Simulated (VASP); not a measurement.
Set up this calculation in VASP 6.6.1, as the native input.

```yaml
Task: single point
Functional: PBEsol
Potentials_or_basis: VASP PAW PBE potentials, release 64 (Si)
Cutoff: 400 eV
k_mesh: 2 × 2 × 2
Occupations: gaussian, width 0.05 eV
Spin: no spin polarisation
Dipole_correction: no
Further_INCAR_settings: ALGO = Normal; EDIFF = 1e-06; NBANDS = 48
```

The structure of Si (a cell with a defect) lies in POSCAR:

```
Si
1.0
    0.0000000000      5.4300000000      5.4300000000
    5.4300000000      0.0000000000      5.4300000000
    5.4300000000      5.4300000000      0.0000000000
Si
17
Direct
   -0.0007764273     -0.0063359116     -0.0040108656
    0.1130740331      0.1333454880      0.1207937385
   -0.0027584715      0.0029741252      0.4974787293
    0.1224332413      0.1257037753      0.6232271639
   -0.0008267956      0.5116790976     -0.0041140884
    0.1296941989      0.6218174033      0.1270748619
    0.0016871087      0.4997887661      0.4991976059
    0.1223360037      0.6292945672      0.6231212707
    0.4819376611      0.0183159300     -0.0181197974
    0.6221331492      0.1030898711      0.1239180479
    0.4951526703     -0.0072953959      0.5010219153
    0.6206591160      0.1336182320      0.6126458564
    0.5036289134      0.4969412523      0.0027664825
    0.6220876611      0.6512508287      0.1238591160
    0.4950610497      0.5116676796      0.5009593923
    0.6295328729      0.6209816759      0.6289023020
    0.7292734807      0.2702499079      0.2304961326
```

These files were run (other wordings do the same):

INCAR

```
SYSTEM = Si
PREC     = Accurate       ! precision mode
ENCUT    = 400            ! plane-wave cutoff, eV
EDIFF    = 1E-6           ! SCF threshold, eV
ISMEAR   = 0              ! smearing method
SIGMA    = 0.05           ! smearing width, eV
LREAL    = .FALSE.        ! projectors in reciprocal space
LASPH    = .TRUE.         ! aspherical terms in the spheres
NELM     = 120            ! most SCF steps
ALGO     = Normal         ! electronic algorithm
ISIF     = 2              ! what is computed and relaxed
LWAVE    = .FALSE.        ! write WAVECAR
LCHARG   = .FALSE.        ! write CHGCAR
GGA      = PS             ! functional
NBANDS   = 48             ! bands
GGA_COMPAT= .FALSE.
```

KPOINTS

```
regular mesh
0
G
  2 2 2
  0 0 0
```

Potentials or basis: VASP PAW PBE potentials, release 64 (Si).

Command:

```console
$ cat potpaw_PBE.64/Si/POTCAR > POTCAR
$ mpirun -np 1 vasp_std > vasp.out
```

It gave:

```
Pressure               : 3.3 GPa
Largest force          : 0.337 eV/Å
Band gap on the k mesh : zero (bands 34 and 35 overlap by 0.30 eV)
```

Caveat: the k points lie up to 0.50 Å⁻¹ apart; the PAW data sets were made with another functional, which shifts forces and pressure a little.

Wall time 110 s on 1 thread of Intel Xeon 8481C, on a shared host, peak memory 0.34 GiB.
